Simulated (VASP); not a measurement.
# ScTe2 in VASP: a series of runs

ScTe2 is run at these levels: PBE; tasks: single point.

Everything below comes from runs of VASP 6.6.1. Logs are shortened: lines on timing, memory, paths and dates and some standing lists are left out, and cuts for length are marked.

## Step 1: The cell of the first run

The structure is orthorhombic, space group Imm2 (No. 44). The conventional cell has a = 5.039 Å, b = 5.039 Å, c = 7.126 Å, α = 90.00°, β = 90.00°, γ = 90.00°. Sc (site symmetry mm2) has 8 Te at 3.04 to 3.13 Å within 4.0 Å. Within 4.1 Å of Te (site symmetry mm2) lie 4 Sc at 3.09 Å and 6 Te at 3.48 to 3.64 Å. Te (site symmetry mm2) has 4 Sc at 3.04 to 3.13 Å and 6 Te at 3.48 to 3.64 Å within 4.0 Å.

## Step 2: Single point, PBE (atom 3 (Te) moved 0.08 Å along y)

INCAR

```
SYSTEM = ScTe2
PREC     = Accurate       ! precision mode
ENCUT    = 520            ! plane-wave cutoff, eV
EDIFF    = 1E-6           ! SCF threshold, eV
ISMEAR   = 0              ! smearing method
SIGMA    = 0.05           ! smearing width, eV
LREAL    = .FALSE.        ! projectors in reciprocal space
LASPH    = .TRUE.         ! aspherical terms in the spheres
NELM     = 100            ! most SCF steps
ALGO     = Normal         ! electronic algorithm
ISIF     = 2              ! what is computed and relaxed
LWAVE    = .FALSE.        ! write WAVECAR
LCHARG   = .FALSE.        ! write CHGCAR
GGA      = PE             ! functional
NBANDS   = 18             ! bands
```

KPOINTS

```
regular mesh
0
G
  8 8 8
  0 0 0
```

POSCAR

```
ScTe2
1.0
    0.0000000000      3.5627719815      3.5627719815
    3.5627719815      0.0000000000      3.5627719815
    3.5627719815      3.5627719815      0.0000000000
Sc Te
1 2
Direct
    0.0000000000      0.0000000000      0.0000000000
    0.2500000000      0.2500000000      0.2500000000
    0.7612272130      0.7387727870      0.7612272130
```

Potentials or basis: VASP PAW PBE potentials, release 64 (Sc_sv, Te).

Started as:

```
cat potpaw_PBE.64/Sc_sv/POTCAR potpaw_PBE.64/Te/POTCAR > POTCAR
mpirun -np 1 vasp_std > vasp.out
```

OUTCAR:

```text
SYSTEM = ScTe2
   PREC = Accurate
   ENCUT = 520
   EDIFF = 1E-6
   ISMEAR = 0
   LREAL = .FALSE.
   LASPH = .TRUE.
   NELM = 100
   ISIF = 2
   GGA = PE

 ion  position               nearest neighbor table
   1  0.000  0.000  0.000-   3 3.04   3 3.04   2 3.09   2 3.09   2 3.09   2 3.09   3 3.13   3 3.13

   2  0.250  0.250  0.250-   1 3.09   1 3.09   1 3.09   1 3.09   3 3.48   3 3.56   3 3.56   3 3.56
                             3 3.56   3 3.64
   3  0.761  0.739  0.761-   1 3.04   1 3.04   1 3.13   1 3.13   2 3.48   2 3.56   2 3.56   2 3.56
                             2 3.56   2 3.64

  LATTYP: Found a face centered cubic cell.
 ALAT       =     7.1255439630

  Lattice vectors:

 A1 = (   0.0000000000,   3.5627719815,   3.5627719815)
 A2 = (   3.5627719815,   0.0000000000,   3.5627719815)
 A3 = (   3.5627719815,   3.5627719815,   0.0000000000)

Analysis of symmetry for initial positions (statically):
=====================================================================
 Subroutine PRICEL returns:
 Original cell was already a primitive cell.

 Routine SETGRP: Setting up the symmetry group for a
 face centered cubic supercell.

 Subroutine GETGRP returns: Found  4 space group operations
 (whereof  4 operations were pure point group operations)
 out of a pool of 48 trial point group operations.

The static configuration has the point symmetry C_2v.

Analysis of symmetry for dynamics (positions and initial velocities):
=====================================================================
 Subroutine PRICEL returns:
 Original cell was already a primitive cell.

 Routine SETGRP: Setting up the symmetry group for a
 face centered cubic supercell.

 Subroutine GETGRP returns: Found  4 space group operations
 (whereof  4 operations were pure point group operations)
 out of a pool of 48 trial point group operations.

The dynamic configuration has the point symmetry C_2v.

 Subroutine INISYM returns: Found  4 space group operations
 (whereof  4 operations are pure point group operations),
 and found     1 'primitive' translations

----------------------------------------------------------------------------------------

                                     Primitive cell

  volume of cell :      90.4470

  direct lattice vectors                    reciprocal lattice vectors
     0.000000000  3.562771982  3.562771982    -0.140340163  0.140340163  0.140340163
     3.562771982  0.000000000  3.562771982     0.140340163 -0.140340163  0.140340163
     3.562771982  3.562771982  0.000000000     0.140340163  0.140340163 -0.140340163

  length of vectors
     5.038520456  5.038520456  5.038520456     0.243076292  0.243076292  0.243076292

  position of ions in fractional coordinates (direct lattice)
     0.000000000  0.000000000  0.000000000
     0.250000000  0.250000000  0.250000000
     0.761227213  0.738772787  0.761227213

  ion indices of the primitive-cell ions
   primitive index   ion index
                 1           1
                 2           2
                 3           3

----------------------------------------------------------------------------------------

 KPOINTS: regular mesh

Automatic generation of k-mesh.
 Grid dimensions read from file:
 generate k-points for:    8    8    8

 Generating k-lattice:

  Cartesian coordinates                     Fractional coordinates (reciprocal lattice)
    -0.017542520  0.017542520  0.017542520     0.125000000  0.000000000  0.000000000
     0.017542520 -0.017542520  0.017542520     0.000000000  0.125000000  0.000000000
     0.017542520  0.017542520 -0.017542520     0.000000000  0.000000000  0.125000000

  Length of vectors
     0.030384537  0.030384537  0.030384537

  Shift w.r.t. Gamma in fractional coordinates (k-lattice)
     0.000000000  0.000000000  0.000000000

 Subroutine IBZKPT returns following result:
 ===========================================

 Found     95 irreducible k-points:

 Following reciprocal coordinates:
            Coordinates               Weight
  0.000000  0.000000  0.000000      1.000000
  0.125000  0.000000  0.000000      4.000000
  0.000000  0.125000  0.000000      4.000000
  0.250000  0.000000  0.000000      4.000000
  0.000000  0.250000  0.000000      4.000000
  0.375000  0.000000  0.000000      4.000000
[... 16 lines left out ...]
  0.500000  0.375000  0.500000      4.000000
 -0.375000  0.125000  0.000000      8.000000
 [... further k-points ...]
   k-points           NKPTS =     95   k-points in BZ     NKDIM =     95   number of bands    NBANDS=     18
   number of dos      NEDOS =    301   number of ions     NIONS =      3
   total plane-waves  NPLWV =  64000
   dimension x,y,z NGX =    40 NGY =   40 NGZ =   40
   dimension x,y,z NGXF=    80 NGYF=   80 NGZF=   80
   ions per type =               1   2
   NGX,Y,Z   is equivalent  to a cutoff of  13.20, 13.20, 13.20 a.u.
   NGXF,Y,Z  is equivalent  to a cutoff of  26.40, 26.40, 26.40 a.u.
 SYSTEM =  ScTe2
   PREC   = accura    normal or accurate (medium, high low for compatibility)
   ISTART =      0    job   : 0-new  1-cont  2-samecut
   ICHARG =      2    charge: 1-file 2-atom 10-const
   ISPIN  =      1    spin polarized calculation?
   LNONCOLLINEAR =      F non collinear calculations
   LSORBIT =      F    spin-orbit coupling
   LASPH  =      T    aspherical Exc in radial PAW
   ENCUT  =  520.0 eV  38.22 Ry    6.18 a.u.   9.37  9.37  9.37*2*pi/ulx,y,z
   NELM   =    100;   NELMIN=  2; NELMDL= -5     # of ELM steps
   EDIFF  = 0.1E-05   stopping-criterion for ELM
   LREAL  =      F    real-space projection
   EDIFFG = 0.1E-04   stopping-criterion for IOM
   NSW    =      0    number of steps for IOM
   IBRION =     -1    ionic relax: 0-MD 1-quasi-New 2-CG
   NFREE  =      0    steps in history (QN), initial steepest desc. (CG)
   ISIF   =      2    stress and relaxation
   ISYM   =      2    0-nonsym 1-usesym 2-fastsym
   POTIM  = 0.5000    time-step for ionic-motion
   TEBEG  =    0.0;   TEEND  =   0.0 temperature during run
   PSTRESS=    0.0 pullay stress
   NELECT =      23.0000    total number of electrons
   NUPDOWN=      -1.0000    fix difference up-down
   EMIN   =  10.00;   EMAX   =-10.00  energy-range for DOS
   EFERMI =   0.00;   METHOD = LEGACY
   ISMEAR =     0;   SIGMA  =   0.05  broadening in eV -4-tet -1-fermi 0-gaus
   EFERMI_NEDOS =   21; number of points for ismear=-14 and -15
   IALGO  =     38    algorithm
   IMIX   =      4    mixing-type and parameters
     AMIX     =   0.40;   BMIX     =  1.00
     AMIX_MAG =   1.60;   BMIX_MAG =  1.00
  volume/ion in A,a.u.               =      30.15       203.46
  Fermi-wavevector in a.u.,A,eV,Ry     =   1.037177  1.959980 14.636270  1.075735
  Thomas-Fermi vector in A             =   2.171602
   LORBIT       =      0    0 simple, 1 ext, 2 COOP (PROOUT), +10 PAW based schemes
   GGA     = PE    functional components
   LHFCALC =     F    Hartree Fock is set to
   AEXX    =    0.0000 exact exchange contribution
   IVDW    =     0    specifies the selected vdW correction
   LEPSILON=     F    determine dielectric tensor
   LRPA    =     F    only Hartree local field effects (RPA)
 non-spin polarized calculation
 Gauss-broadening in eV      SIGMA  =   0.05
  energy-cutoff  :      520.00
  volume of cell :       90.45
 maximum number of plane-waves:      2468
 NGX is ok and might be reduce to    40
   NGX = 19   NGY = 19   NGZ = 19

 number of electron      23.0000002 magnetization

 Free energy of the ion-electron system (eV)
  ---------------------------------------------------
  ext. energy  EPLUGINS =         0.00000000
  ---------------------------------------------------
  free energy    TOTEN  =       -14.85170434 eV

  energy without entropy =      -14.84937183  energy(sigma->0) =      -14.85053808

 E-fermi :   5.3265     XC(G=0):  -9.2628

 val. band max:        5.3153011315   @ k =   0.3750   0.2500   0.1250
 cond. band min:       5.3288644400   @ k =   0.2500   0.1250   0.3750
 fundamental gap:      0.0135633085
 Fermi energy:         5.3264764175

 k-point     1 :       0.0000    0.0000    0.0000
  band No.  band energies     occupation
      1     -44.6294      2.00000
      2     -23.2559      2.00000
      3     -23.2437      2.00000
      4     -23.2308      2.00000
      5      -6.8084      2.00000
      6      -3.7443      2.00000
[... 10 lines left out ...]
     17       8.7399      0.00000
     18       8.9595      0.00000

 k-point     2 :       0.1250    0.0000    0.0000
  band No.  band energies     occupation
      1     -44.6294      2.00000
      2     -23.2566      2.00000
      3     -23.2441      2.00000
      4     -23.2309      2.00000
      5      -6.7108      2.00000
      6      -3.9119      2.00000
[... 10 lines left out ...]
     17       8.5488      0.00000
     18       9.4837      0.00000

 k-point     3 :       0.0000    0.1250    0.0000
  band No.  band energies     occupation
      1     -44.6294      2.00000
      2     -23.2561      2.00000
      3     -23.2441      2.00000
      4     -23.2315      2.00000
      5      -6.7092      2.00000
      6      -3.9139      2.00000
[... 10 lines left out ...]
     17       8.4915      0.00000
     18       9.5422      0.00000

 k-point     4 :       0.2500    0.0000    0.0000
  band No.  band energies     occupation
      1     -44.6293      2.00000
      2     -23.2582      2.00000
      3     -23.2450      2.00000
      4     -23.2312      2.00000
      5      -6.4306      2.00000
      6      -4.3343      2.00000
[... 375 lines left out ...]
      4     -23.2319      2.00000
      5      -5.6441      2.00000
      6      -5.2155      2.00000
[... 10 lines left out ...]
     17       8.6591      0.00000
     18      10.5413      0.00000

 k-point    23 :       0.5000    0.3750    0.5000
  band No.  band energies     occupation
      1     -44.6292      2.00000
      2     -23.2570      2.00000
      3     -23.2474      2.00000
      4     -23.2348      2.00000
      5      -5.6064      2.00000
      6      -5.2472      2.00000
[... 10 lines left out ...]
     17       8.5868      0.00000
     18      10.5725      0.00000

 k-point    24 :      -0.3750    0.1250    0.0000
  band No.  band energies     occupation
      1     -44.6292      2.00000
      2     -23.2600      2.00000
      3     -23.2462      2.00000
      4     -23.2323      2.00000
      5      -5.7894      2.00000
      6      -5.0650      2.00000
[... 10 lines left out ...]
     17       8.6157      0.00000
     18      10.5820      0.00000

 [... further k-points ...]

------------------------ aborting loop because EDIFF is reached ----------------------------------------

  FORCE on cell =-STRESS in cart. coord.  units (eV):
  Direction    XX          YY          ZZ          XY          YZ          ZX
  --------------------------------------------------------------------------------------
  -------------------------------------------------------------------------------------
  Total        0.0531495      0.0177053      0.0531495      0.0000000      0.0000000      0.3516440
  in kB        0.9414897      0.3136323      0.9414897      0.0000000      0.0000000      6.2290191
  external PRESSURE =       0.7322039 kB  Pullay stress =       0.0000000 kB

 VOLUME and BASIS-vectors are now :
 -----------------------------------------------------------------------------
  energy-cutoff  :      520.00
  volume of cell :       90.45
      direct lattice vectors                 reciprocal lattice vectors
     0.000000000  3.562771982  3.562771982    -0.140340163  0.140340163  0.140340163
     3.562771982  0.000000000  3.562771982     0.140340163 -0.140340163  0.140340163
     3.562771982  3.562771982  0.000000000     0.140340163  0.140340163 -0.140340163

 POSITION                                       TOTAL-FORCE (eV/Angst)
 -----------------------------------------------------------------------------------
      0.00000      0.00000      0.00000         0.000000      0.107656      0.000000
      1.78139      1.78139      1.78139         0.000000      0.138965      0.000000
      5.34416      5.42416      5.34416        -0.000000     -0.246621     -0.000000
 -----------------------------------------------------------------------------------
    total drift:                                0.000000     -0.000100      0.000000

  FREE ENERGIE OF THE ION-ELECTRON SYSTEM (eV)
  ---------------------------------------------------
  free  energy   TOTEN  =       -14.8517043413 eV

  energy  without entropy=      -14.8493718254  energy(sigma->0) =      -14.85053808
```

Wall time 69 s (1 thread of Intel Xeon 6975P-C (Granite Rapids), shared host); peak memory 0.34 GiB.

Results:

```yaml
Free_energy: -14.8517 eV
Pressure: 0.1 GPa
Largest_force: 0.247 eV/Å
```

Forces in eV/Å, atoms in the order of the input:
```
Sc   0.000  0.108  0.000
Te   0.000  0.139  0.000
Te   0.000 -0.247  0.000
```

Stress tensor (GPa, compression positive):
```
0.09 0.00 0.62
0.00 0.03 0.00
0.62 0.00 0.09
```

Levels at points of the mesh, in eV from the Fermi level:
| k point | band 9 | band 10 | band 11 | band 12 | band 13 | band 14 |
| --- | --- | --- | --- | --- | --- | --- |
| (0.00, 0.00, 0.00) | -3.36 | 0.08 | 0.14 | 0.17 | 1.12 | 1.13 |
| (0.50, 0.00, 0.00) | -2.41 | -2.02 | -1.98 | -1.77 | 1.35 | 1.37 |
| (0.00, 0.50, 0.00) | -2.43 | -2.13 | -1.90 | -1.84 | 1.33 | 1.35 |
| (0.50, 0.50, 0.00) | -3.67 | -0.35 | -0.31 | 0.71 | 1.62 | 1.77 |
| (0.50, 0.00, 0.50) | -3.67 | -0.40 | -0.24 | 0.70 | 1.62 | 1.76 |

Caveat: the cell differs from its parent crystal (atom 3 (Te) moved 0.08 Å along y); spin-orbit coupling is left out, which moves the levels of the heavy elements.

(Part 1 of 2 ends here.)
